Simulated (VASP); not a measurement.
# Al in VASP: single point with PBEsol

Aim: the single point of Al with PBEsol.

Everything below comes from runs of VASP 6.6.1. Logs are shortened: lines on timing, memory, paths and dates and some standing lists are left out, and cuts for length are marked.

## Step 1: The cell of the first run

The cell holds a slab with vacuum, 3 atoms: a = 2.926 Å, b = 2.926 Å, c = 25.053 Å, α = 90.00°, β = 90.00°, γ = 120.00°.

## Step 2: Single point, PBEsol

Input file INCAR:

```
PREC = Accurate
ENCUT = 400
EDIFF = 1E-6
ISMEAR = 1
SIGMA = 0.1
LREAL = False
LASPH = True
NELM = 120
ALGO = Normal
ISIF = 2
LWAVE = False
LCHARG = False
LDIPOL = True
IDIPOL = 3
DIPOL = 0.5 0.5 0.665
GGA = PS
NBANDS = 12
GGA_COMPAT = False
NELMDL = -8
```

Input file KPOINTS:

```
regular mesh
0
Gamma
  15 15 1
```

Input file POSCAR:

```
Al
1.0
    2.9261087288      0.0000000000      0.0000000000
   -1.4630543644      2.5340844934      0.0000000000
    0.0000000000      0.0000000000     25.0527443387
Al
3
Direct
    0.0000000000      0.0000000000      0.5756078710
    0.6666666667      0.3333333333      0.6647461745
    0.3333333333      0.6666666667      0.7561116143
```

Potentials or basis: VASP PAW PBE potentials, release 64 (Al).

Launch:

```bash
cat potpaw_PBE.64/Al/POTCAR > POTCAR
mpirun -np 1 vasp_std > vasp.out
```

OUTCAR:

```text
PREC = Accurate
   ENCUT = 400
   EDIFF = 1E-6
   ISMEAR = 1
   LREAL = False
   LASPH = True
   NELM = 120
   ISIF = 2
   GGA = PS
   NELMDL = -8

 ion  position               nearest neighbor table
   1  0.000  0.000  0.576-   2 2.80   2 2.80   2 2.80
   2  0.667  0.333  0.665-   1 2.80   1 2.80   1 2.80   3 2.84   3 2.84   3 2.84
   3  0.333  0.667  0.756-   2 2.84   2 2.84   2 2.84

  LATTYP: Found a hexagonal cell.
 ALAT       =     2.9261087288
 C/A-ratio  =     8.5617954289

  Lattice vectors:

 A1 = (   2.9261087288,   0.0000000000,   0.0000000000)
 A2 = (  -1.4630543644,   2.5340844934,   0.0000000000)
 A3 = (   0.0000000000,   0.0000000000,  25.0527443387)

Analysis of symmetry for initial positions (statically):
=====================================================================
 Subroutine PRICEL returns:
 Original cell was already a primitive cell.

 Routine SETGRP: Setting up the symmetry group for a
 hexagonal supercell.

 Subroutine GETGRP returns: Found  6 space group operations
 (whereof  6 operations were pure point group operations)
 out of a pool of 24 trial point group operations.

The static configuration has the point symmetry C_3v.

Analysis of symmetry for dynamics (positions and initial velocities):
=====================================================================
 Subroutine PRICEL returns:
 Original cell was already a primitive cell.

 Routine SETGRP: Setting up the symmetry group for a
 hexagonal supercell.

 Subroutine GETGRP returns: Found  6 space group operations
 (whereof  6 operations were pure point group operations)
 out of a pool of 24 trial point group operations.

The dynamic configuration has the point symmetry C_3v.

 Subroutine INISYM returns: Found  6 space group operations
 (whereof  6 operations are pure point group operations),
 and found     1 'primitive' translations

----------------------------------------------------------------------------------------

                                     Primitive cell

  volume of cell :     185.7663

  direct lattice vectors                    reciprocal lattice vectors
     2.926108729  0.000000000  0.000000000     0.341750800  0.197309917  0.000000000
    -1.463054364  2.534084493  0.000000000     0.000000000  0.394619833  0.000000000
     0.000000000  0.000000000 25.052744339     0.000000000  0.000000000  0.039915787

  length of vectors
     2.926108729  2.926108729 25.052744339     0.394619833  0.394619833  0.039915787

  position of ions in fractional coordinates (direct lattice)
     0.000000000  0.000000000  0.575607871
     0.666666667  0.333333333  0.664746175
     0.333333333  0.666666667  0.756111614

  ion indices of the primitive-cell ions
   primitive index   ion index
[... 98 lines left out ...]
  Thomas-Fermi vector in A             =   1.647292
   LORBIT       =      0    0 simple, 1 ext, 2 COOP (PROOUT), +10 PAW based schemes
   GGA     = PS    functional components
   LHFCALC =     F    Hartree Fock is set to
   AEXX    =    0.0000 exact exchange contribution
   IVDW    =     0    specifies the selected vdW correction
   LEPSILON=     F    determine dielectric tensor
   LRPA    =     F    only Hartree local field effects (RPA)
 non-spin polarized calculation
 Methfessel and Paxton  Order N= 1 SIGMA  =   0.10
  energy-cutoff  :      400.00
  volume of cell :      185.77
 maximum number of plane-waves:      3396
 NGX is ok and might be reduce to    20

 dipolmoment           0.000000      0.000000      0.000704 electrons x Angstroem

 number of electron       9.0000000 magnetization

 dipolmoment           0.000000      0.000000     -0.000747 electrons x Angstroem

 Free energy of the ion-electron system (eV)
  ---------------------------------------------------
  ext. energy  EPLUGINS =         0.00000000
  ---------------------------------------------------
  free energy    TOTEN  =       -11.35080507 eV

  energy without entropy =      -11.34873231  energy(sigma->0) =      -11.35011415

 E-fermi :  -0.7767     XC(G=0):  -3.5028

 val. band max:       -0.8361098190   @ k =   0.4667   0.0667   0.0000
 cond. band min:      -0.7553468017   @ k =   0.2667   0.1333   0.0000
 fundamental gap:      0.0807630173
 Fermi energy:        -0.7767252060

 k-point     1 :       0.0000    0.0000    0.0000
  band No.  band energies     occupation
      1     -11.2242      2.00000
      2      -9.4389      2.00000
      3      -6.6222      2.00000
      4      -3.5909      2.00000
      5       0.0130     -0.00000
      6       2.4125      0.00000
      7       3.1405      0.00000
      8       3.7484      0.00000
      9       3.8988      0.00000
     10       5.3764      0.00000
     11       5.4377      0.00000
     12       7.5762      0.00000
[... 331 lines left out ...]
 k-point    24 :       0.4000    0.2000    0.0000
  band No.  band energies     occupation
      1      -4.9512      2.00000
      2      -4.9274      2.00000
      3      -3.4606      2.00000
      4      -2.9388      2.00000
      5      -0.8433      1.89476
      6      -0.5488     -0.00586
      7       0.0654     -0.00000
      8       1.2454      0.00000
      9       2.4281      0.00000
     10       2.5668      0.00000
     11       4.0234      0.00000
     12       5.7885      0.00000

 [... further k-points ...]

------------------------ aborting loop because EDIFF is reached ----------------------------------------

 vacuum level on the upper side and lower side of the slab       (xc-potential included)        -0.202        -0.186

  FORCE on cell =-STRESS in cart. coord.  units (eV):
  Direction    XX          YY          ZZ          XY          YZ          ZX
  --------------------------------------------------------------------------------------
  -------------------------------------------------------------------------------------
  Total       -2.6173024     -2.6173024      0.4772500     -0.0000000      0.0000000      0.0000000
  in kB      -22.5734336    -22.5734336      4.1161355     -0.0000000      0.0000000      0.0000000
  external PRESSURE =     -13.6769105 kB  Pullay stress =       0.0000000 kB

 VOLUME and BASIS-vectors are now :
 -----------------------------------------------------------------------------
  energy-cutoff  :      400.00
  volume of cell :      185.77
      direct lattice vectors                 reciprocal lattice vectors
     2.926108729  0.000000000  0.000000000     0.341750800  0.197309917  0.000000000
    -1.463054364  2.534084493  0.000000000     0.000000000  0.394619833  0.000000000
     0.000000000  0.000000000 25.052744339     0.000000000  0.000000000  0.039915787

 POSITION                                       TOTAL-FORCE (eV/Angst)
 -----------------------------------------------------------------------------------
      0.00000      0.00000     14.42056         0.000000      0.000000     -0.192546
      1.46305      0.84469     16.65372         0.000000      0.000000      0.168643
     -0.00000      1.68939     18.94267        -0.000000     -0.000000      0.023903
 -----------------------------------------------------------------------------------
    total drift:                                0.000000      0.000000     -0.000012

  FREE ENERGIE OF THE ION-ELECTRON SYSTEM (eV)
  ---------------------------------------------------
  free  energy   TOTEN  =       -11.3508050732 eV

  energy  without entropy=      -11.3487323066  energy(sigma->0) =      -11.35011415

 vacuum level on the upper side and lower side of the slab         3.102         3.119
```

stdout:

```text
POSCAR found type information on POSCAR Al
 POSCAR found :  1 types and       3 ions
 scaLAPACK will be used
 -----------------------------------------------------------------------------
|                                                                             |
|                                                                             |
|     You enforced a specific xc type in the INCAR file but a different       |
|     I HOPE YOU KNOW WHAT YOU ARE DOING!                                     |
|                                                                             |
 -----------------------------------------------------------------------------

 LDA part: xc-table for (Slater+PW92), standard interpolation
 POSCAR, INCAR and KPOINTS ok, starting setup
 FFT: planning ... GRIDC
 FFT: planning ... GRID_SOFT
 FFT: planning ... GRID
 WAVECAR not read
 entering main loop
```

It took 58 s on 1 thread of Intel Xeon 8481C, shared host; peak memory 0.24 GiB.

What came out:

```yaml
Free_energy: -11.3508 eV
Largest_force: 0.193 eV/Å
Band_gap_on_the_k_mesh: zero (an odd number of electrons rules out a gap without spin polarisation)
```

Forces in eV/Å, atoms in the order of the input:
```
Al   0.000  0.000 -0.193
Al   0.000  0.000  0.169
Al   0.000  0.000  0.024
```

Caveat: the PAW data sets were made with another functional, which shifts forces and pressure a little.

The gap in the log of VASP goes by the Fermi energy; the results here count the filled bands.